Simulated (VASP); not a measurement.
Here is a VASP 6.6.1 calculation.

File INCAR:

```
SYSTEM = Te2Mo
PREC     = Accurate       ! precision mode
ENCUT    = 520            ! plane-wave cutoff, eV
EDIFF    = 1E-6           ! SCF threshold, eV
ISMEAR   = 0              ! smearing method
SIGMA    = 0.02           ! smearing width, eV
LREAL    = .FALSE.        ! projectors in reciprocal space
LASPH    = .TRUE.         ! aspherical terms in the spheres
NELM     = 150            ! most SCF steps
ALGO     = Normal         ! electronic algorithm
ISIF     = 2              ! what is computed and relaxed
LWAVE    = .FALSE.        ! write WAVECAR
LCHARG   = .TRUE.         ! write CHGCAR
LNONCOLLINEAR= .TRUE.         ! non-collinear magnetism
MAGMOM   = 0 0 0 0 0 0 0 0 0 ! initial moments
LORBIT   = 11             ! projections on sites
LSORBIT  = .TRUE.         ! spin-orbit coupling
GGA_COMPAT= .FALSE.      
LORBMOM  = .TRUE.       
LMAXMIX  = 4              ! l up to which the mixer works
LDIPOL   = .TRUE.       
IDIPOL   = 3            
DIPOL    = 0.5 0.5 0.500
GGA      = PE             ! functional
IVDW     = 12             ! dispersion correction
LVHAR    = .TRUE.       
LVACPOTAV= .TRUE.       
NBANDS   = 39             ! bands
```

KPOINTS

```
regular mesh
0
G
  9 9 1
  0 0 0
```

The input POSCAR:

```
Te2Mo
1.0
    3.5038241256      0.0000000000      0.0000000000
   -1.7519120628      3.0344007031      0.0000000000
    0.0000000000      0.0000000000     33.2702847815
Te Mo
2 1
Direct
    0.3333333333      0.6666666667      0.4453867173
    0.3333333333      0.6666666667      0.5546132827
    0.6666666667      0.3333333333      0.5000000000
```

Potentials or basis: VASP PAW PBE potentials, release 64 (Te, Mo_sv).

The run is started by

```console
$ cat potpaw_PBE.64/Te/POTCAR potpaw_PBE.64/Mo_sv/POTCAR > POTCAR
$ mpirun -np 1 vasp_ncl > vasp.out
```

Problem. What does it give for the dispersion energy per atom?

Solution. -0.401 eV.

Problem. Predict the largest force.

Solution. 0.030 eV/Å.

Problem. Estimate the net moment.

Solution. 0.00 μB per cell.

Moments on the atoms (μB; x, y, z):
```
Te  0.00 0.00 0.00
Te  0.00 0.00 0.00
Mo  0.00 0.00 0.00
```

Timing: the PBE+D3(BJ) single point with spin-orbit coupling behind this (3 atoms in its input) took 37 min of wall time on one MPI rank of Intel Xeon Platinum 8259CL (Skylake/Cascade Lake). The host was shared with other jobs.
